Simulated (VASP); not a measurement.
# SnTe (zincblende type) (F-43m) in VASP: notebook

The runs below take SnTe (zincblende type) through single point, with LDA.

Program: VASP 6.6.1. These are calculated values, not measurements. Logs are shortened: lines on timing, memory, paths and dates and some standing lists are left out, and cuts for length are marked.

## (1) The cell of the first run

The structure is cubic, space group F-43m (No. 216). Conventional cell: a = 6.702 Å, b = 6.702 Å, c = 6.702 Å, α = 90.00°, β = 90.00°, γ = 90.00°. Sn (site symmetry -43m) has 4 Te at 2.90 Å within 3.8 Å. Te (site symmetry -43m) has 4 Sn at 2.90 Å within 3.8 Å.

## (2) Single point, LDA (37.63 Å³/atom)

INCAR

```
SYSTEM = SnTe
PREC = Accurate ; ENCUT = 500
EDIFF = 1E-6 ; ISMEAR = -1
SIGMA = 0.1 ; LREAL = .FALSE.
LASPH = .TRUE. ; NELM = 120
ALGO = Normal ; ISIF = 2
LWAVE = .FALSE. ; LCHARG = .FALSE.
NBANDS = 17 ; GGA_COMPAT = .FALSE.
```

KPOINTS

```
regular mesh
0
G
  12 12 12
  0 0 0
```

POSCAR

```
SnTe
1.0
    0.0000000000      3.3509568181      3.3509568181
    3.3509568181      0.0000000000      3.3509568181
    3.3509568181      3.3509568181      0.0000000000
Sn Te
1 1
Direct
    0.0000000000      0.0000000000      0.0000000000
    0.2500000000      0.2500000000      0.2500000000
```

Potentials or basis: VASP PAW LDA potentials, release 64 (Sn_d, Te).

Run with:

```bash
> cat potpaw_LDA.64/Sn_d/POTCAR potpaw_LDA.64/Te/POTCAR > POTCAR
> mpirun -np 1 vasp_std > vasp.out
```

OUTCAR:

```text
SYSTEM = SnTe
   PREC = Accurate
   ENCUT = 500
   EDIFF = 1E-6
   ISMEAR = -1
   LREAL = .FALSE.
   LASPH = .TRUE.
   NELM = 120
   ISIF = 2

 ion  position               nearest neighbor table
   1  0.000  0.000  0.000-   2 2.90   2 2.90   2 2.90   2 2.90
   2  0.250  0.250  0.250-   1 2.90   1 2.90   1 2.90   1 2.90

  LATTYP: Found a face centered cubic cell.
 ALAT       =     6.7019136362

  Lattice vectors:

 A1 = (   0.0000000000,   3.3509568181,   3.3509568181)
 A2 = (   3.3509568181,   0.0000000000,   3.3509568181)
 A3 = (   3.3509568181,   3.3509568181,   0.0000000000)

Analysis of symmetry for initial positions (statically):
=====================================================================
 Subroutine PRICEL returns:
 Original cell was already a primitive cell.

 Routine SETGRP: Setting up the symmetry group for a
 face centered cubic supercell.

 Subroutine GETGRP returns: Found 24 space group operations
 (whereof 24 operations were pure point group operations)
 out of a pool of 48 trial point group operations.

The static configuration has the point symmetry T_d .

Analysis of symmetry for dynamics (positions and initial velocities):
=====================================================================
 Subroutine PRICEL returns:
 Original cell was already a primitive cell.

 Routine SETGRP: Setting up the symmetry group for a
 face centered cubic supercell.

 Subroutine GETGRP returns: Found 24 space group operations
 (whereof 24 operations were pure point group operations)
 out of a pool of 48 trial point group operations.

The dynamic configuration has the point symmetry T_d .

 Subroutine INISYM returns: Found 24 space group operations
 (whereof 24 operations are pure point group operations),
 and found     1 'primitive' translations

----------------------------------------------------------------------------------------

                                     Primitive cell

  volume of cell :      75.2552

  direct lattice vectors                    reciprocal lattice vectors
     0.000000000  3.350956818  3.350956818    -0.149211114  0.149211114  0.149211114
     3.350956818  0.000000000  3.350956818     0.149211114 -0.149211114  0.149211114
     3.350956818  3.350956818  0.000000000     0.149211114  0.149211114 -0.149211114

  length of vectors
     4.738968579  4.738968579  4.738968579     0.258441231  0.258441231  0.258441231

  position of ions in fractional coordinates (direct lattice)
     0.000000000  0.000000000  0.000000000
     0.250000000  0.250000000  0.250000000

  ion indices of the primitive-cell ions
   primitive index   ion index
                 1           1
                 2           2

----------------------------------------------------------------------------------------

 KPOINTS: regular mesh

Automatic generation of k-mesh.
 Grid dimensions read from file:
 generate k-points for:   12   12   12

 Generating k-lattice:

  Cartesian coordinates                     Fractional coordinates (reciprocal lattice)
    -0.012434260  0.012434260  0.012434260     0.083333333  0.000000000  0.000000000
     0.012434260 -0.012434260  0.012434260     0.000000000  0.083333333  0.000000000
     0.012434260  0.012434260 -0.012434260     0.000000000  0.000000000  0.083333333

  Length of vectors
     0.021536769  0.021536769  0.021536769

  Shift w.r.t. Gamma in fractional coordinates (k-lattice)
     0.000000000  0.000000000  0.000000000

 Subroutine IBZKPT returns following result:
 ===========================================

 Found     72 irreducible k-points:

 Following reciprocal coordinates:
            Coordinates               Weight
  0.000000  0.000000  0.000000      1.000000
  0.083333  0.000000  0.000000      8.000000
  0.166667  0.000000  0.000000      8.000000
  0.250000  0.000000  0.000000      8.000000
  0.333333  0.000000  0.000000      8.000000
  0.416667  0.000000  0.000000      8.000000
[... 16 lines left out ...]
  0.500000  0.166667  0.000000     24.000000
 -0.416667  0.166667  0.000000     24.000000
 [... further k-points ...]
   k-points           NKPTS =     72   k-points in BZ     NKDIM =     72   number of bands    NBANDS=     17
   number of dos      NEDOS =    301   number of ions     NIONS =      2
   total plane-waves  NPLWV =  46656
   dimension x,y,z NGX =    36 NGY =   36 NGZ =   36
   dimension x,y,z NGXF=    72 NGYF=   72 NGZF=   72
   ions per type =               1   1
   NGX,Y,Z   is equivalent  to a cutoff of  12.63, 12.63, 12.63 a.u.
   NGXF,Y,Z  is equivalent  to a cutoff of  25.26, 25.26, 25.26 a.u.
 SYSTEM =  SnTe
   PREC   = accura    normal or accurate (medium, high low for compatibility)
   ISTART =      0    job   : 0-new  1-cont  2-samecut
   ICHARG =      2    charge: 1-file 2-atom 10-const
   ISPIN  =      1    spin polarized calculation?
   LNONCOLLINEAR =      F non collinear calculations
   LSORBIT =      F    spin-orbit coupling
   LASPH  =      T    aspherical Exc in radial PAW
   ENCUT  =  500.0 eV  36.75 Ry    6.06 a.u.   8.64  8.64  8.64*2*pi/ulx,y,z
   NELM   =    120;   NELMIN=  2; NELMDL= -5     # of ELM steps
   EDIFF  = 0.1E-05   stopping-criterion for ELM
   LREAL  =      F    real-space projection
   EDIFFG = 0.1E-04   stopping-criterion for IOM
   NSW    =      0    number of steps for IOM
   IBRION =     -1    ionic relax: 0-MD 1-quasi-New 2-CG
   NFREE  =      0    steps in history (QN), initial steepest desc. (CG)
   ISIF   =      2    stress and relaxation
   ISYM   =      2    0-nonsym 1-usesym 2-fastsym
   POTIM  = 0.5000    time-step for ionic-motion
   TEBEG  =    0.0;   TEEND  =   0.0 temperature during run
   PSTRESS=    0.0 pullay stress
   NELECT =      20.0000    total number of electrons
   NUPDOWN=      -1.0000    fix difference up-down
   EMIN   =  10.00;   EMAX   =-10.00  energy-range for DOS
   EFERMI =   0.00;   METHOD = LEGACY
   ISMEAR =    -1;   SIGMA  =   0.10  broadening in eV -4-tet -1-fermi 0-gaus
   EFERMI_NEDOS =   21; number of points for ismear=-14 and -15
   IALGO  =     38    algorithm
   IMIX   =      4    mixing-type and parameters
     AMIX     =   0.40;   BMIX     =  1.00
     AMIX_MAG =   1.60;   BMIX_MAG =  1.00
  volume/ion in A,a.u.               =      37.63       253.92
  Fermi-wavevector in a.u.,A,eV,Ry     =   1.052542  1.989016 15.073135  1.107844
  Thomas-Fermi vector in A             =   2.187628
   LORBIT       =      0    0 simple, 1 ext, 2 COOP (PROOUT), +10 PAW based schemes
   GGA     = CA    functional components
   LHFCALC =     F    Hartree Fock is set to
   AEXX    =    0.0000 exact exchange contribution
   IVDW    =     0    specifies the selected vdW correction
   LEPSILON=     F    determine dielectric tensor
   LRPA    =     F    only Hartree local field effects (RPA)
 non-spin polarized calculation
  energy-cutoff  :      500.00
  volume of cell :       75.26
 maximum number of plane-waves:      1932
   NGX = 17   NGY = 17   NGZ = 17

 number of electron      20.0000008 magnetization

 Free energy of the ion-electron system (eV)
  ---------------------------------------------------
  ext. energy  EPLUGINS =         0.00000000
  ---------------------------------------------------
  free energy    TOTEN  =        -7.92311175 eV

  energy without entropy =       -7.89544115  energy(sigma->0) =       -7.90927645

 E-fermi :   5.0223     XC(G=0):  -8.7242

 val. band max:        5.0067150574   @ k =   0.5000   0.4167   0.0833
 cond. band min:       5.0335405527   @ k =   0.2500   0.2500   0.0000
 fundamental gap:      0.0268254953
 Fermi energy:         5.0223269845

 k-point     1 :       0.0000    0.0000    0.0000
  band No.  band energies     occupation
      1     -16.7453      2.00000
      2     -16.7453      2.00000
      3     -16.7453      2.00000
      4     -16.7145      2.00000
      5     -16.7145      2.00000
      6      -7.8446      2.00000
[... 9 lines left out ...]
     16      11.5280      0.00000
     17      12.5522      0.00000

 k-point     2 :       0.0833    0.0000    0.0000
  band No.  band energies     occupation
      1     -16.7456      2.00000
      2     -16.7450      2.00000
      3     -16.7450      2.00000
      4     -16.7145      2.00000
      5     -16.7145      2.00000
      6      -7.8001      2.00000
[... 9 lines left out ...]
     16      11.1952      0.00000
     17      12.3079      0.00000

 k-point     3 :       0.1667    0.0000    0.0000
  band No.  band energies     occupation
      1     -16.7466      2.00000
      2     -16.7442      2.00000
      3     -16.7442      2.00000
      4     -16.7145      2.00000
      5     -16.7145      2.00000
      6      -7.6716      2.00000
[... 9 lines left out ...]
     16      10.8322      0.00000
     17      11.9931      0.00000

 k-point     4 :       0.2500    0.0000    0.0000
  band No.  band energies     occupation
      1     -16.7480      2.00000
      2     -16.7431      2.00000
      3     -16.7431      2.00000
      4     -16.7145      2.00000
      5     -16.7145      2.00000
      6      -7.4766      2.00000
[... 9 lines left out ...]
     16      10.7612      0.00000
     17      12.2593      0.00000

 k-point     5 :       0.3333    0.0000    0.0000
  band No.  band energies     occupation
      1     -16.7493      2.00000
      2     -16.7420      2.00000
      3     -16.7420      2.00000
      4     -16.7144      2.00000
      5     -16.7144      2.00000
      6      -7.2513      2.00000
[... 9 lines left out ...]
     16      11.0600      0.00000
     17      12.8925      0.00000

 k-point     6 :       0.4167    0.0000    0.0000
  band No.  band energies     occupation
      1     -16.7503      2.00000
      2     -16.7413      2.00000
      3     -16.7413      2.00000
      4     -16.7143      2.00000
      5     -16.7143      2.00000
      6      -7.0588      2.00000
[... 9 lines left out ...]
     16      11.6763      0.00000
     17      12.4851      0.00000
[... 281 lines left out ...]
 k-point    21 :       0.3333    0.1667    0.0000
  band No.  band energies     occupation
      1     -16.7508      2.00000
      2     -16.7413      2.00000
      3     -16.7409      2.00000
      4     -16.7155      2.00000
      5     -16.7136      2.00000
      6      -7.2632      2.00000
[... 9 lines left out ...]
     16      11.9467      0.00000
     17      13.1690      0.00000

 k-point    22 :       0.4167    0.1667    0.0000
  band No.  band energies     occupation
      1     -16.7516      2.00000
      2     -16.7407      2.00000
      3     -16.7401      2.00000
      4     -16.7154      2.00000
      5     -16.7136      2.00000
      6      -7.0528      2.00000
[... 9 lines left out ...]
     16      12.3382      0.00000
     17      12.9113      0.00000

 k-point    23 :       0.5000    0.1667    0.0000
  band No.  band energies     occupation
      1     -16.7518      2.00000
      2     -16.7404      2.00000
      3     -16.7398      2.00000
      4     -16.7151      2.00000
      5     -16.7138      2.00000
      6      -6.9016      2.00000
[... 9 lines left out ...]
     16      12.2859      0.00000
     17      12.4784      0.00000

 k-point    24 :      -0.4167    0.1667    0.0000
  band No.  band energies     occupation
      1     -16.7516      2.00000
      2     -16.7403      2.00000
      3     -16.7401      2.00000
      4     -16.7147      2.00000
      5     -16.7142      2.00000
      6      -6.8799      2.00000
[... 9 lines left out ...]
     16      11.7786      0.00000
     17      13.0421      0.00000

 [... further k-points ...]
[... 5 lines left out ...]
  --------------------------------------------------------------------------------------
  -------------------------------------------------------------------------------------
  Total        2.1896942      2.1896942      2.1896942      0.0000000     -0.0000000     -0.0000000
  in kB       46.6184212     46.6184212     46.6184212      0.0000000     -0.0000000     -0.0000000
  external PRESSURE =      46.6184212 kB  Pullay stress =       0.0000000 kB

 VOLUME and BASIS-vectors are now :
 -----------------------------------------------------------------------------
  energy-cutoff  :      500.00
  volume of cell :       75.26
      direct lattice vectors                 reciprocal lattice vectors
     0.000000000  3.350956818  3.350956818    -0.149211114  0.149211114  0.149211114
     3.350956818  0.000000000  3.350956818     0.149211114 -0.149211114  0.149211114
     3.350956818  3.350956818  0.000000000     0.149211114  0.149211114 -0.149211114

 POSITION                                       TOTAL-FORCE (eV/Angst)
 -----------------------------------------------------------------------------------
      0.00000      0.00000      0.00000         0.000000      0.000000      0.000000
      1.67548      1.67548      1.67548        -0.000000     -0.000000     -0.000000
 -----------------------------------------------------------------------------------
    total drift:                               -0.000000     -0.000000     -0.000000

  FREE ENERGIE OF THE ION-ELECTRON SYSTEM (eV)
  ---------------------------------------------------
  free  energy   TOTEN  =        -7.9231117547 eV

  energy  without entropy=       -7.8954411522  energy(sigma->0) =       -7.90927645
```

Run time: 47 s. Hardware: 1 thread of Intel Xeon 8481C, shared host; peak memory 0.23 GiB.

What came out:

| Property | Result |
| --- | --- |
| Free energy | -7.9231 eV |
| Pressure | 4.7 GPa |
| Band gap on the k mesh | zero (bands 10 and 11 overlap by 0.78 eV) |

Caveat: the cell stands under pressure; semilocal functionals underestimate gaps, and a narrow one can read as zero; spin-orbit coupling is left out, which moves the levels of the heavy elements.

## (3) Single point, LDA (40.19 Å³/atom)

This run uses another cell than the first one, of 40.19 Å³/atom.

INCAR

```
SYSTEM = SnTe
  ALGO = Normal
  EDIFF = 1E-6
  ENCUT = 500
  GGA = CA
  GGA_COMPAT = .False.
  ISIF = 2
  ISMEAR = -1
  LASPH = .True.
  LCHARG = .True.
  LELF = .True.
  LREAL = .False.
  LVHAR = .True.
  LWAVE = .False.
  NBANDS = 17
  NELM = 120
  PREC = Accurate
  SIGMA = 0.1
```

KPOINTS

```
k-points
0
Gamma
  12 12 12
  0 0 0
```

POSCAR

```
SnTe
1.0
    0.0000000000      3.4254467859      3.4254467859
    3.4254467859      0.0000000000      3.4254467859
    3.4254467859      3.4254467859      0.0000000000
Sn Te
1 1
Direct
    0.0000000000      0.0000000000      0.0000000000
    0.2500000000      0.2500000000      0.2500000000
```

Potentials or basis: VASP PAW LDA potentials, release 64 (Sn_d, Te).

Run with:

```bash
> cat potpaw_LDA.64/Sn_d/POTCAR potpaw_LDA.64/Te/POTCAR > POTCAR
> mpirun -np 1 vasp_std > vasp.out
```

Run time: 57 s. Hardware: 1 thread of Intel Xeon 8481C, shared host; peak memory 0.24 GiB.

Results (log left out):

- Free energy: -8.0291 eV
- Pressure: 2.0 GPa
- Band gap on the k mesh: zero (bands 10 and 11 overlap by 0.52 eV)

Levels at points of the mesh, in eV from the Fermi level:
| k point | band 7 | band 8 | band 9 | band 10 | band 11 | band 12 | band 13 | band 14 |
| --- | --- | --- | --- | --- | --- | --- | --- | --- |
| (0.00, 0.00, 0.00) | -4.78 | -2.28 | -2.28 | -2.28 | 0.88 | 0.88 | 0.88 | 3.92 |
| (0.50, 0.00, 0.00) | -7.51 | -2.94 | -2.94 | -2.24 | 1.76 | 1.76 | 3.93 | 5.51 |
| (0.50, 0.50, 0.00) | -7.93 | -3.76 | -3.76 | -0.80 | -0.25 | 4.48 | 4.48 | 5.62 |

Caveat: semilocal functionals underestimate gaps, and a narrow one can read as zero; spin-orbit coupling is left out, which moves the levels of the heavy elements.

The gap in the log of VASP goes by the Fermi energy; the results here count the filled bands.